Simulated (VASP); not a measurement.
# MoS2 in VASP: a series of runs

The runs below take MoS2 through single point, with r2SCAN.

All numbers are computed with VASP 6.6.1; they aren't measurements. Logs are shortened: lines on timing, memory, paths and dates and some standing lists are left out, and cuts for length are marked.

## Step 1: The cell of the first run

The cell holds a slab with vacuum, 3 atoms: a = 3.184 Å, b = 3.184 Å, c = 30.573 Å, α = 90.00°, β = 90.00°, γ = 120.00°.

## Step 2: Single point, r2SCAN

The input, POSCAR:

```
MoS2
1.0
    3.1838783761      0.0000000000      0.0000000000
   -1.5919391881      2.7573195563      0.0000000000
    0.0000000000      0.0000000000     30.5725179208
Mo S
1 2
Direct
    0.3333333333      0.6666666667      0.2943820337
    0.6666666667      0.3333333333      0.3451609945
    0.6666666667      0.3333333333      0.2436030729
```

The input, INCAR.step1:

```
PREC     = Accurate       # precision mode
ENCUT    = 520            # plane-wave cutoff, eV
ISMEAR   = 0              # smearing method
SIGMA    = 0.01           # smearing width, eV
LREAL    = False          # projectors in reciprocal space
LASPH    = True           # aspherical terms in the spheres
NELM     = 80             # most SCF steps
LDIPOL   = True         
IDIPOL   = 3            
DIPOL    = 0.5 0.5 0.294
NBANDS   = 20             # bands
GGA      = PE             # functional
ALGO     = Normal         # electronic algorithm
EDIFF    = 1E-4           # SCF threshold, eV
LWAVE    = True           # write WAVECAR
LCHARG   = False          # write CHGCAR
```

The input, INCAR.step2:

```
PREC     = Accurate       # precision mode
ENCUT    = 520            # plane-wave cutoff, eV
EDIFF    = 1E-6           # SCF threshold, eV
ISMEAR   = 0              # smearing method
SIGMA    = 0.01           # smearing width, eV
LREAL    = False          # projectors in reciprocal space
LASPH    = True           # aspherical terms in the spheres
NELM     = 80             # most SCF steps
ALGO     = Normal         # electronic algorithm
ISIF     = 2              # what is computed and relaxed
LWAVE    = False          # write WAVECAR
LCHARG   = False          # write CHGCAR
LDIPOL   = True         
IDIPOL   = 3            
DIPOL    = 0.5 0.5 0.294
METAGGA  = R2SCAN         # meta-GGA
LMIXTAU  = True         
NBANDS   = 20             # bands
ISTART   = 1
```

The input, KPOINTS:

```
Automatic mesh
0
Gamma
  6 6 1
```

Potentials or basis: VASP PAW PBE potentials, release 64 (Mo_sv, S).

Command:

```sh
$ cat potpaw_PBE.64/Mo_sv/POTCAR potpaw_PBE.64/S/POTCAR > POTCAR
$ cp INCAR.step1 INCAR
$ mpirun -np 1 vasp_std > vasp.out
$ cp INCAR.step2 INCAR
$ mpirun -np 1 vasp_std > vasp.out
```

OUTCAR:

```text
PREC = Accurate
   ENCUT = 520
   EDIFF = 1E-6
   ISMEAR = 0
   LREAL = False
   LASPH = True
   NELM = 80
   ISIF = 2
   METAGGA = R2SCAN
   ISTART = 1

 ion  position               nearest neighbor table
   1  0.333  0.667  0.294-   2 2.41   3 2.41   2 2.41   3 2.41   2 2.41   3 2.41
   2  0.667  0.333  0.345-   1 2.41   1 2.41   1 2.41
   3  0.667  0.333  0.244-   1 2.41   1 2.41   1 2.41

  LATTYP: Found a hexagonal cell.
 ALAT       =     3.1838783761
 C/A-ratio  =     9.6022882502

  Lattice vectors:

 A1 = (   3.1838783761,   0.0000000000,   0.0000000000)
 A2 = (  -1.5919391881,   2.7573195563,   0.0000000000)
 A3 = (   0.0000000000,   0.0000000000,  30.5725179208)

Analysis of symmetry for initial positions (statically):
=====================================================================
 Subroutine PRICEL returns:
 Original cell was already a primitive cell.

 Routine SETGRP: Setting up the symmetry group for a
 hexagonal supercell.

 Subroutine GETGRP returns: Found 12 space group operations
 (whereof  6 operations were pure point group operations)
 out of a pool of 24 trial point group operations.

The static configuration has the point symmetry C_3v.
 The point group associated with its full space group is D_3h.

Analysis of symmetry for dynamics (positions and initial velocities):
=====================================================================
 Subroutine PRICEL returns:
 Original cell was already a primitive cell.

 Routine SETGRP: Setting up the symmetry group for a
 hexagonal supercell.

 Subroutine GETGRP returns: Found 12 space group operations
 (whereof  6 operations were pure point group operations)
 out of a pool of 24 trial point group operations.

The dynamic configuration has the point symmetry C_3v.
 The point group associated with its full space group is D_3h.

 Subroutine INISYM returns: Found 12 space group operations
 (whereof  6 operations are pure point group operations),
 and found     1 'primitive' translations

----------------------------------------------------------------------------------------

                                     Primitive cell

  volume of cell :     268.3952

  direct lattice vectors                    reciprocal lattice vectors
     3.183878376  0.000000000  0.000000000     0.314082349  0.181335529  0.000000000
    -1.591939188  2.757319556  0.000000000     0.000000000  0.362671058  0.000000000
     0.000000000  0.000000000 30.572517921     0.000000000  0.000000000  0.032709115

  length of vectors
     3.183878376  3.183878376 30.572517921     0.362671058  0.362671058  0.032709115

  position of ions in fractional coordinates (direct lattice)
     0.333333333  0.666666667  0.294382034
     0.666666667  0.333333333  0.345160994
     0.666666667  0.333333333  0.243603073

  ion indices of the primitive-cell ions
   primitive index   ion index
                 1           1
                 2           2
                 3           3

----------------------------------------------------------------------------------------

 KPOINTS: Automatic mesh

Automatic generation of k-mesh.
 Grid dimensions read from file:
 generate k-points for:    6    6    1

 Generating k-lattice:

  Cartesian coordinates                     Fractional coordinates (reciprocal lattice)
     0.052347058  0.030222588  0.000000000     0.166666667  0.000000000  0.000000000
     0.000000000  0.060445176  0.000000000     0.000000000  0.166666667  0.000000000
     0.000000000  0.000000000  0.032709115     0.000000000  0.000000000  1.000000000

  Length of vectors
     0.060445176  0.060445176  0.032709115

  Shift w.r.t. Gamma in fractional coordinates (k-lattice)
     0.000000000  0.000000000  0.000000000

 Subroutine IBZKPT returns following result:
 ===========================================

 Found      7 irreducible k-points:

 Following reciprocal coordinates:
            Coordinates               Weight
  0.000000  0.000000  0.000000      1.000000
  0.166667  0.000000  0.000000      6.000000
  0.333333  0.000000  0.000000      6.000000
  0.500000  0.000000  0.000000      3.000000
  0.166667  0.166667  0.000000      6.000000
  0.333333  0.166667  0.000000     12.000000
  0.333333  0.333333  0.000000      2.000000
   k-points           NKPTS =      7   k-points in BZ     NKDIM =      7   number of bands    NBANDS=     20
   number of dos      NEDOS =    301   number of ions     NIONS =      3
   total plane-waves  NPLWV = 138240
   dimension x,y,z NGX =    24 NGY =   24 NGZ =  240
   dimension x,y,z NGXF=    48 NGYF=   48 NGZF=  480
   ions per type =               1   2
   NGX,Y,Z   is equivalent  to a cutoff of  12.53, 12.53, 13.05 a.u.
   NGXF,Y,Z  is equivalent  to a cutoff of  25.06, 25.06, 26.10 a.u.
 SYSTEM =  unknown system
   PREC   = accura    normal or accurate (medium, high low for compatibility)
   ISTART =      1    job   : 0-new  1-cont  2-samecut
   ICHARG =      0    charge: 1-file 2-atom 10-const
   ISPIN  =      1    spin polarized calculation?
   LNONCOLLINEAR =      F non collinear calculations
   LSORBIT =      F    spin-orbit coupling
   LASPH  =      T    aspherical Exc in radial PAW
   ENCUT  =  520.0 eV  38.22 Ry    6.18 a.u.   5.92  5.92 56.84*2*pi/ulx,y,z
   NELM   =     80;   NELMIN=  2; NELMDL=  0     # of ELM steps
   EDIFF  = 0.1E-05   stopping-criterion for ELM
   LREAL  =      F    real-space projection
   EDIFFG = 0.1E-04   stopping-criterion for IOM
   NSW    =      0    number of steps for IOM
   IBRION =     -1    ionic relax: 0-MD 1-quasi-New 2-CG
   NFREE  =      0    steps in history (QN), initial steepest desc. (CG)
   ISIF   =      2    stress and relaxation
   ISYM   =      2    0-nonsym 1-usesym 2-fastsym
   POTIM  = 0.5000    time-step for ionic-motion
   TEBEG  =    0.0;   TEEND  =   0.0 temperature during run
   PSTRESS=    0.0 pullay stress
   NELECT =      26.0000    total number of electrons
   NUPDOWN=      -1.0000    fix difference up-down
   EMIN   =  10.00;   EMAX   =-10.00  energy-range for DOS
   EFERMI =   0.00;   METHOD = LEGACY
   ISMEAR =     0;   SIGMA  =   0.01  broadening in eV -4-tet -1-fermi 0-gaus
   EFERMI_NEDOS =   21; number of points for ismear=-14 and -15
   IALGO  =     38    algorithm
   IMIX   =      4    mixing-type and parameters
     AMIX     =   0.40;   BMIX     =  1.00
     AMIX_MAG =   1.60;   BMIX_MAG =  1.00
  volume/ion in A,a.u.               =      89.47       603.74
  Fermi-wavevector in a.u.,A,eV,Ry     =   0.751867  1.420823  7.691428  0.565304
  Thomas-Fermi vector in A             =   1.848947
   LORBIT       =      0    0 simple, 1 ext, 2 COOP (PROOUT), +10 PAW based schemes
   METAGGA = R2SCAN    functional components
   LHFCALC =     F    Hartree Fock is set to
   AEXX    =    0.0000 exact exchange contribution
   IVDW    =     0    specifies the selected vdW correction
   LEPSILON=     F    determine dielectric tensor
   LRPA    =     F    only Hartree local field effects (RPA)
 non-spin polarized calculation
 Gauss-broadening in eV      SIGMA  =   0.01
  energy-cutoff  :      520.00
  volume of cell :      268.40
 maximum number of plane-waves:      7261
 NGX is ok and might be reduce to    24
   NGX = 11   NGY = 11   NGZ =113

 dipolmoment           0.000000      0.000000      0.000000 electrons x Angstroem

 number of electron      25.9999999 magnetization

 dipolmoment           0.000000      0.000000     -0.000000 electrons x Angstroem

 Free energy of the ion-electron system (eV)
  ---------------------------------------------------
  ext. energy  EPLUGINS =         0.00000000
  ---------------------------------------------------
  free energy    TOTEN  =       -44.99976620 eV

  energy without entropy =      -44.99976620  energy(sigma->0) =      -44.99976620

 E-fermi :  -3.4412     XC(G=0):  -2.5237

 val. band max:       -3.5233414262   @ k =   0.0000   0.0000   0.0000
 cond. band min:      -1.8334112668   @ k =   0.3333   0.3333   0.0000
 fundamental gap:      1.6899301594
 Fermi energy:        -3.4412339230

 k-point     1 :       0.0000    0.0000    0.0000
  band No.  band energies     occupation
      1     -66.3860      2.00000
      2     -39.7998      2.00000
      3     -39.5888      2.00000
      4     -39.5888      2.00000
      5     -18.3601      2.00000
      6     -16.9579      2.00000
[... 12 lines left out ...]
     19       2.5578      0.00000
     20       2.7149      0.00000

 k-point     2 :       0.1667    0.0000    0.0000
  band No.  band energies     occupation
      1     -66.3757      2.00000
      2     -39.7793      2.00000
      3     -39.6906      2.00000
      4     -39.6120      2.00000
      5     -17.9502      2.00000
      6     -16.7985      2.00000
[... 12 lines left out ...]
     19       3.0988      0.00000
     20       3.2838      0.00000

 k-point     3 :       0.3333    0.0000    0.0000
  band No.  band energies     occupation
      1     -66.3550      2.00000
      2     -39.8896      2.00000
      3     -39.7379      2.00000
      4     -39.6579      2.00000
      5     -17.0035      2.00000
      6     -16.4381      2.00000
[... 12 lines left out ...]
     19       4.5204      0.00000
     20       4.8300      0.00000

 k-point     4 :       0.5000    0.0000    0.0000
  band No.  band energies     occupation
      1     -66.3446      2.00000
      2     -39.9869      2.00000
      3     -39.7171      2.00000
      4     -39.6807      2.00000
      5     -16.4262      2.00000
      6     -16.2301      2.00000
[... 12 lines left out ...]
     19       4.8969      0.00000
     20       5.3631      0.00000

 k-point     5 :       0.1667    0.1667    0.0000
  band No.  band energies     occupation
      1     -66.3601      2.00000
      2     -39.8217      2.00000
      3     -39.7483      2.00000
      4     -39.6657      2.00000
      5     -17.2634      2.00000
      6     -16.5310      2.00000
[... 12 lines left out ...]
     19       4.1410      0.00000
     20       4.3514      0.00000

 k-point     6 :       0.3333    0.1667    0.0000
  band No.  band energies     occupation
      1     -66.3446      2.00000
      2     -39.9373      2.00000
      3     -39.7324      2.00000
      4     -39.7172      2.00000
      5     -16.4460      2.00000
      6     -16.2126      2.00000
[... 12 lines left out ...]
     19       5.6946      0.00000
     20       5.7276      0.00000

 k-point     7 :       0.3333    0.3333    0.0000
  band No.  band energies     occupation
      1     -66.3394      2.00000
      2     -39.8895      2.00000
      3     -39.8422      2.00000
      4     -39.7068      2.00000
      5     -16.1504      2.00000
      6     -16.0729      2.00000
[... 12 lines left out ...]
     19       4.5979      0.00000
     20       6.7064      0.00000

------------------------ aborting loop because EDIFF is reached ----------------------------------------

 vacuum level on the upper side and lower side of the slab       (xc-potential included)        -0.010        -0.009

  FORCE on cell =-STRESS in cart. coord.  units (eV):
  Direction    XX          YY          ZZ          XY          YZ          ZX
  --------------------------------------------------------------------------------------
  -------------------------------------------------------------------------------------
  Total        0.0107835      0.0107835     -0.0014314     -0.0000000      0.0000000      0.0000000
  in kB        0.0643717      0.0643717     -0.0085447     -0.0000000      0.0000000      0.0000000
  external PRESSURE =       0.0400662 kB  Pullay stress =       0.0000000 kB

 VOLUME and BASIS-vectors are now :
 -----------------------------------------------------------------------------
  energy-cutoff  :      520.00
  volume of cell :      268.40
      direct lattice vectors                 reciprocal lattice vectors
     3.183878376  0.000000000  0.000000000     0.314082349  0.181335529  0.000000000
    -1.591939188  2.757319556  0.000000000     0.000000000  0.362671058  0.000000000
     0.000000000  0.000000000 30.572517921     0.000000000  0.000000000  0.032709115

 POSITION                                       TOTAL-FORCE (eV/Angst)
 -----------------------------------------------------------------------------------
     -0.00000      1.83821      9.00000         0.000000     -0.000000     -0.000000
      1.59194      0.91911     10.55244        -0.000000      0.000000      0.005367
      1.59194      0.91911      7.44756        -0.000000      0.000000     -0.005367
 -----------------------------------------------------------------------------------
    total drift:                               -0.000000     -0.000000      0.000077

  FREE ENERGIE OF THE ION-ELECTRON SYSTEM (eV)
  ---------------------------------------------------
  free  energy   TOTEN  =       -44.9997662011 eV

  energy  without entropy=      -44.9997662011  energy(sigma->0) =      -44.99976620

 vacuum level on the upper side and lower side of the slab         2.559         2.560
```

Run time: 1.9 min. Hardware: 1 thread of Intel Xeon 6975P-C (Granite Rapids), shared host; peak memory 0.39 GiB.

Results:

| Item | Value |
| --- | --- |
| Free energy | -44.9998 eV |
| Largest force | 0.005 eV/Å |
| Band gap on the k mesh | 1.69 eV, indirect (least direct gap 1.77 eV) |

Forces in eV/Å, atoms in the order of the input:
```
Mo   0.000  0.000  0.000
S    0.000  0.000  0.005
S    0.000  0.000 -0.005
```

Levels at points of the mesh, in eV from the valence-band top:
```csv
k point,band 10,band 11,band 12,band 13,band 14,band 15,band 16,band 17
"(0.00, 0.00, 0.00)",-1.91,-1.71,-1.71,0.00,2.89,2.89,3.15,3.15
"(0.50, 0.00, 0.00)",-3.43,-2.04,-1.17,-0.70,2.32,2.86,4.16,4.53
```

Caveat: the PAW data sets were made with another functional, which shifts forces and pressure a little.

## Step 3: Single point, r2SCAN

POSCAR is that of step 2.

The input, INCAR.step1:

```
SYSTEM = MoS2
PREC = Accurate ; ENCUT = 520
ISMEAR = 0 ; SIGMA = 0.01
LREAL = .FALSE. ; LASPH = .TRUE.
NELM = 60 ; LDIPOL = .TRUE.
IDIPOL = 3 ; DIPOL = 0.5 0.5 0.294
NBANDS = 20 ; GGA = PE
ALGO = Normal ; EDIFF = 1E-4
LWAVE = .TRUE. ; LCHARG = .FALSE.
```

The input, INCAR.step2:

```
SYSTEM = MoS2
PREC = Accurate ; ENCUT = 520
EDIFF = 1E-6 ; ISMEAR = 0
SIGMA = 0.01 ; LREAL = .FALSE.
LASPH = .TRUE. ; NELM = 60
ALGO = Normal ; ISIF = 2
LWAVE = .FALSE. ; LCHARG = .TRUE.
LDIPOL = .TRUE. ; IDIPOL = 3
DIPOL = 0.5 0.5 0.294 ; METAGGA = R2SCAN
LMIXTAU = .TRUE. ; LELF = .TRUE.
LVHAR = .TRUE. ; LVACPOTAV = .TRUE.
NBANDS = 20 ; ISTART = 1
```

The input, KPOINTS:

```
regular mesh
0
G
  6 6 1
  0 0 0
```

Potentials or basis: VASP PAW PBE potentials, release 64 (Mo_sv, S).

Command:

```sh
$ cat potpaw_PBE.64/Mo_sv/POTCAR potpaw_PBE.64/S/POTCAR > POTCAR
$ cp INCAR.step1 INCAR
$ mpirun -np 1 vasp_std > vasp.out
$ cp INCAR.step2 INCAR
$ mpirun -np 1 vasp_std > vasp.out
```

Run time: 2 min. Hardware: 1 thread of Intel Xeon 6975P-C (Granite Rapids), shared host; peak memory 0.39 GiB.

It converged, with:

| Item | Value |
| --- | --- |
| Free energy | -44.9998 eV |
| Largest force | 0.005 eV/Å |
| Band gap on the k mesh | 1.69 eV, indirect (least direct gap 1.77 eV) |
| Ionisation potential of the upper face | 6.09 eV |

Forces in eV/Å, atoms in the order of the input:
```
Mo   0.000  0.000  0.000
S    0.000  0.000  0.005
S    0.000  0.000 -0.005
```

Levels at points of the mesh, in eV from the valence-band top:
| k point | band 11 | band 12 | band 13 | band 14 | band 15 | band 16 |
| --- | --- | --- | --- | --- | --- | --- |
| (0.00, 0.00, 0.00) | -1.71 | -1.71 | 0.00 | 2.89 | 2.89 | 3.15 |
| (0.50, 0.00, 0.00) | -2.04 | -1.17 | -0.70 | 2.32 | 2.86 | 4.16 |

Caveat: the PAW data sets were made with another functional, which shifts forces and pressure a little.

## Step 4: Single point, r2SCAN

POSCAR is that of step 3.

The input, INCAR.step1:

```
PREC = Accurate ; ENCUT = 520
ISMEAR = 0 ; SIGMA = 0.01
LREAL = F ; LASPH = T
NELM = 80 ; LDIPOL = T
IDIPOL = 3 ; DIPOL = 0.5 0.5 0.294
NBANDS = 20 ; GGA = PE
ALGO = Normal ; EDIFF = 1E-4
LWAVE = T ; LCHARG = F
```

The input, INCAR.step2:

```
PREC = Accurate ; ENCUT = 520
EDIFF = 1E-6 ; ISMEAR = 0
SIGMA = 0.01 ; LREAL = F
LASPH = T ; NELM = 80
ALGO = Normal ; ISIF = 2
LWAVE = F ; LCHARG = T
LDIPOL = T ; IDIPOL = 3
DIPOL = 0.5 0.5 0.294 ; METAGGA = R2SCAN
LMIXTAU = T ; LELF = T
LVHAR = T ; LVACPOTAV = T
NBANDS = 20 ; ISTART = 1
```

The input, KPOINTS:

```
regular mesh
0
Gamma
  9 9 1
```

Command:

```sh
$ cat potpaw_PBE.64/Mo_sv/POTCAR potpaw_PBE.64/S/POTCAR > POTCAR
$ cp INCAR.step1 INCAR
$ mpirun -np 1 vasp_std > vasp.out
$ cp INCAR.step2 INCAR
$ mpirun -np 1 vasp_std > vasp.out
```

Run time: 3.1 min. Hardware: 1 thread of Intel Xeon 6975P-C (Granite Rapids), shared host; peak memory 0.42 GiB.

It converged, with:

```
Free energy                            : -45.0010 eV
Band gap on the k mesh                 : 1.69 eV, indirect (least direct gap 1.77 eV)
Ionisation potential of the upper face : 6.09 eV
```

Levels at points of the mesh, in eV from the valence-band top:
| k point | band 10 | band 11 | band 12 | band 13 | band 14 | band 15 | band 16 | band 17 |
| --- | --- | --- | --- | --- | --- | --- | --- | --- |
| (0.00, 0.00, 0.00) | -1.91 | -1.71 | -1.71 | 0.00 | 2.89 | 2.89 | 3.15 | 3.15 |

Caveat: the PAW data sets were made with another functional, which shifts forces and pressure a little.
